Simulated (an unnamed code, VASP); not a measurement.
## One calculation of NaP3, two programs

Contents of INCAR:

```
SYSTEM = NaP3
PREC = Accurate ; ENCUT = 600
EDIFF = 1E-7 ; ISMEAR = 0
SIGMA = 0.1 ; LREAL = .FALSE.
LASPH = .TRUE. ; NELM = 100
ALGO = Normal ; ISIF = 3
LWAVE = .FALSE. ; LCHARG = .FALSE.
GGA = PE ; IBRION = 2
NSW = 90 ; EDIFFG = -0.04
```

The input KPOINTS:

```
regular mesh
0
G
  3 3 6
  0 0 0
```

File POSCAR:

```
NaP3
1.0
    6.2316398400      0.0000000000      0.0000000000
   -3.1158199200      5.3967584100      0.0000000000
    0.0000000000      0.0000000000      3.6608230200
Na P
2 6
Direct
    0.6666666700      0.3333333300      0.5000000000
    0.3333333300      0.6666666700      0.5000000000
    0.6666666700      0.6666666700      0.1209836300
    0.3333333300      0.0000000000      0.1209836300
    0.0000000000      0.3333333300      0.1209836300
    0.0000000000      0.6666666700      0.8790163700
    0.6666666700      0.0000000000      0.8790163700
    0.3333333300      0.3333333300      0.8790163700
```

Input for the unnamed code:

```yaml
crystal:
  lattice:
    - [6.23163984, 0.0, 0.0]
    - [-3.11581992, 5.39675841, 0.0]
    - [0.0, 0.0, 3.66082302]
  atoms:
    - { symbol: Na, position: [0.66666667, 0.33333333, 0.5] }
    - { symbol: Na, position: [0.33333333, 0.66666667, 0.5] }
    - { symbol: P, position: [0.66666667, 0.66666667, 0.12098363] }
    - { symbol: P, position: [0.33333333, 0.0, 0.12098363] }
    - { symbol: P, position: [0.0, 0.33333333, 0.12098363] }
    - { symbol: P, position: [0.0, 0.66666667, 0.87901637] }
    - { symbol: P, position: [0.66666667, 0.0, 0.87901637] }
    - { symbol: P, position: [0.33333333, 0.33333333, 0.87901637] }
basis:
  ecutwfc: 420
kpoints:
  mp_grid: { grid: [3, 3, 6] }
hamiltonian:
  xc: pbe
scf:
  occupations: { method: gaussian, width: 0.1 }
  lower_state_search: "off"
output:
  forces: true
  stress: true
  eigenvalues: true
relax:
  adjacent_minimum: "off"
  f_tol: 0.04
  max_steps: 70
  cell: { stress_tol: 0.4 }
```

Alike in both runs: task relaxation of cell and atoms; functional PBE; k mesh 3 × 3 × 6; occupations gaussian, width 0.1 eV; no spin polarisation.

|  | VASP | unnamed code |
| --- | --- | --- |
| version | VASP 6.6.1 | unnamed code |
| potentials or method | VASP PAW PBE potentials, release 64 (Na_pv, P) | scalar-relativistic, plane waves, PAW |
| plane-wave cutoff (eV) | 600 | 420 |
| valence electrons in the cell | 44 | 48 |

```tsv
	VASP	unnamed code	unnamed code less VASP
gap on the k mesh at the Fermi level, each at its own relaxed structure (eV)	none	none	-
relaxed volume (Å³/atom)	21.52	21.80	+0.279
relaxed length of the cell vector where the two differ most in proportion (Å)	5.886	5.952	+0.0666
```

A gap of «none» marks a metal or a gap that the smearing closes. VASP's potentials hold 44 valence electrons a cell and the unnamed code's 48, so a difference there can come from the potentials and not from the codes.

The k mesh is coarse, so the values compare programs but aren't converged. Noted on VASP's run: the volume moved by over 15 %.

Time and hardware:

|  | unnamed code | VASP |
| --- | --- | --- |
| wall time | 77 s | not given |
| run on | 1 thread | 1 core |
| processor | Arm Neoverse V2 | virtual AMD Turin |
| launch command | `dft run input.yaml --threads 1 --pin off --max-ram 2560MiB --backend cpu --events-out ev --progress --plain --runs-dir out` | `mpirun -np 1 vasp_std > vasp.out` |

Each time is that of a single run on a host shared with other jobs, which can slow it. The unnamed code's time covers its whole relaxation, of 22 steps. The unnamed code was a development build.
